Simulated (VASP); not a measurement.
A run of VASP 6.6.1 is set up as follows.

File INCAR:

```
SYSTEM = PtS2
  PREC = Accurate
  ENCUT = 400
  EDIFF = 1E-6
  ISMEAR = -1
  SIGMA = 0.15
  LREAL = .False.
  LASPH = .True.
  NELM = 120
  ALGO = Normal
  ISIF = 2
  LWAVE = .False.
  LCHARG = .True.
  LDIPOL = .True.
  IDIPOL = 3
  DIPOL = 0.5 0.5 0.500
  GGA = PE
  IVDW = 12
  LELF = .True.
  LVHAR = .True.
  LVACPOTAV = .True.
  NBANDS = 31
  GGA_COMPAT = .False.
  NELMDL = -8
```

Contents of KPOINTS:

```
Automatic mesh
0
Gamma
  6 4 1
  0 0 0
```

Contents of POSCAR:

```
PtS2
1.0
    3.5431999994      0.0000000000      0.0000000000
    0.0000000000      5.0388000000      0.0000000000
    0.0000000000      0.0000000000     18.1141686944
Pt S
2 4
Direct
    0.0000000000      0.0000000000      0.3588351257
    0.4999999998      0.0000000000      0.5282329745
    0.5000000049      0.2270000000      0.4153010747
    0.9999999949      0.7730000000      0.4717670255
    0.0000000048      0.2270000000      0.5846989236
    0.4999999947      0.7730000000      0.6411648743
```

Potentials or basis: VASP PAW PBE potentials, release 64 (Pt, S).

Command:

```console
$ cat potpaw_PBE.64/Pt/POTCAR potpaw_PBE.64/S/POTCAR > POTCAR
$ mpirun -np 1 vasp_std > vasp.out
```

**Question.** What does it give for the band gap on the k mesh?

**Answer.** Zero (bands 22 and 23 overlap by 0.84 eV).

**Question.** Estimate the dispersion energy per atom.

**Answer.** -0.273 eV.

Forces in eV/Å, atoms in the order of the input:
```
Pt   0.000  0.953  1.491
Pt   0.000 -0.323  0.429
S    0.000 -0.011 -1.781
S    0.000 -1.475 -0.270
S    0.000  0.797  0.516
S    0.000  0.060 -0.385
```

Caveat: three body term missing; spin-orbit coupling is left out, which moves the levels of the heavy elements.

Time and hardware: the PBE+D3(BJ) single point behind this (6 atoms in its input) needed 3.6 min on one MPI rank of Intel Xeon (Emerald Rapids). The host was shared with other jobs.
